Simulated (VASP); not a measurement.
Input of a VASP 6.6.1 run:

The input INCAR:

```
PREC     = Accurate       # precision mode
ENCUT    = 400            # plane-wave cutoff, eV
EDIFF    = 1E-6           # SCF threshold, eV
ISMEAR   = 1              # smearing method
SIGMA    = 0.1            # smearing width, eV
LREAL    = False          # projectors in reciprocal space
LASPH    = True           # aspherical terms in the spheres
NELM     = 120            # most SCF steps
ALGO     = Normal         # electronic algorithm
ISIF     = 2              # what is computed and relaxed
LWAVE    = False          # write WAVECAR
LCHARG   = False          # write CHGCAR
LDIPOL   = True         
IDIPOL   = 3            
DIPOL    = 0.5 0.5 0.668
GGA      = PE             # functional
NBANDS   = 73             # bands
GGA_COMPAT= False        
NELMDL   = -8
```

Contents of KPOINTS:

```
regular mesh
0
Gamma
  9 9 1
```

File POSCAR:

```
Ru
1.0
    4.8111002956      0.0000000000      0.0000000000
   -2.4055501478      4.1665350762      0.0000000000
    0.0000000000      0.0000000000     25.3194414372
Ru
9
Direct
    0.3333333333      0.6666666667      0.5910519885
    1.0000000000      0.0000000000      0.5867053172
    0.6666666667      0.3333333333      0.5833303132
    0.9913692858      0.3259845958      0.6687411892
    0.6740154042      0.6653846899      0.6687411892
    0.3346153101      1.0086307142      0.6687411892
    0.3333333333      0.6666666667      0.7481402904
    1.0000000000      0.0000000000      0.7491592426
    0.6666666667      0.3333333333      0.7491928441
```

Potentials or basis: VASP PAW PBE potentials, release 64 (Ru_pv).

Run with:

```sh
$ cat potpaw_PBE.64/Ru_pv/POTCAR > POTCAR
$ mpirun -np 1 vasp_std > vasp.out
```

Q: Predict the band gap on the k mesh.

A: Zero (bands 63 and 64 overlap by 0.27 eV).

Q: Predict the largest force.

A: 1.427 eV/Å.

Forces in eV/Å, atoms in the order of the input:
```
Ru   0.000  0.000 -1.133
Ru   0.000  0.000  0.321
Ru   0.000  0.000  1.427
Ru   0.022  0.142 -0.324
Ru  -0.134 -0.053 -0.324
Ru   0.112 -0.090 -0.324
Ru   0.000  0.000  0.233
Ru   0.000  0.000  0.077
Ru   0.000  0.000  0.045
```

Cost: the PBE single point behind this (9 atoms in its input) took 29 min of wall time on one MPI rank of virtual AMD Turin. The host was shared with other jobs.
